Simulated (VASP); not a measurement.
Input of a VASP 6.6.1 run:

Contents of INCAR:

```
SYSTEM = LiNbO3
PREC     = Accurate       ! precision mode
ENCUT    = 520            ! plane-wave cutoff, eV
EDIFF    = 1E-6           ! SCF threshold, eV
ISMEAR   = 0              ! smearing method
SIGMA    = 0.05           ! smearing width, eV
LREAL    = .FALSE.        ! projectors in reciprocal space
LASPH    = .TRUE.         ! aspherical terms in the spheres
NELM     = 60             ! most SCF steps
ALGO     = Normal         ! electronic algorithm
ISIF     = 2              ! what is computed and relaxed
LWAVE    = .FALSE.        ! write WAVECAR
LCHARG   = .FALSE.        ! write CHGCAR
GGA      = CA             ! functional
NBANDS   = 45             ! bands
```

Contents of KPOINTS:

```
regular mesh
0
G
  6 6 6
  0 0 0
```

File POSCAR:

```
LiNbO3
1.0
    2.5728411514      1.4854305313      4.6197926500
   -2.5728411514      1.4854305313      4.6197926500
    0.0000000000     -2.9708610626      4.6197926500
Li Nb O
2 2 6
Direct
    0.3567148649      0.3567148649      0.3567148649
    0.6432851351      0.6432851351      0.6432851351
    0.1441165908      0.1441165908      0.1441165908
    0.8558834092      0.8558834092      0.8558834092
    0.5557277011      0.9519156810      0.2289901888
    0.2200141155      0.5602157378      0.9564037177
    0.9564037177      0.2200141155      0.5602157378
    0.4397842622      0.0435962823      0.7799858845
    0.7799858845      0.4397842622      0.0435962823
    0.0435962823      0.7799858845      0.4397842622
```

Potentials or basis: VASP PAW LDA potentials, release 64 (Li_sv, Nb_sv, O).

The run is started by

```sh
$ cat potpaw_LDA.64/Li_sv/POTCAR potpaw_LDA.64/Nb_sv/POTCAR potpaw_LDA.64/O/POTCAR > POTCAR
$ mpirun -np 1 vasp_std > vasp.out
```

Problem. What does it give for the largest force?

Solution. 0.629 eV/Å.

Problem. Predict the band gap on the k mesh.

Solution. 3.89 eV (least direct gap 3.90 eV).

Forces in eV/Å, atoms in the order of the input:
```
Li   0.017 -0.006 -0.008
Li  -0.012  0.008 -0.008
Nb   0.101 -0.051  0.084
Nb  -0.227 -0.314  0.129
O    0.225  0.538 -0.236
O   -0.002  0.002  0.017
O   -0.054 -0.093  0.009
O    0.030  0.022  0.053
O   -0.074  0.013 -0.035
O   -0.004 -0.119 -0.006
```

Caveat: the cell differs from its parent crystal (atom 5 (O) moved -0.040 Å along Cartesian [0 1 0]). A k mesh can miss the band edges.

Timing: the LDA single point behind this (10 atoms in its input) took 11 min of wall time on one MPI rank of Intel Xeon Platinum 8259CL (Skylake/Cascade Lake). The host was shared, so the time is rough.
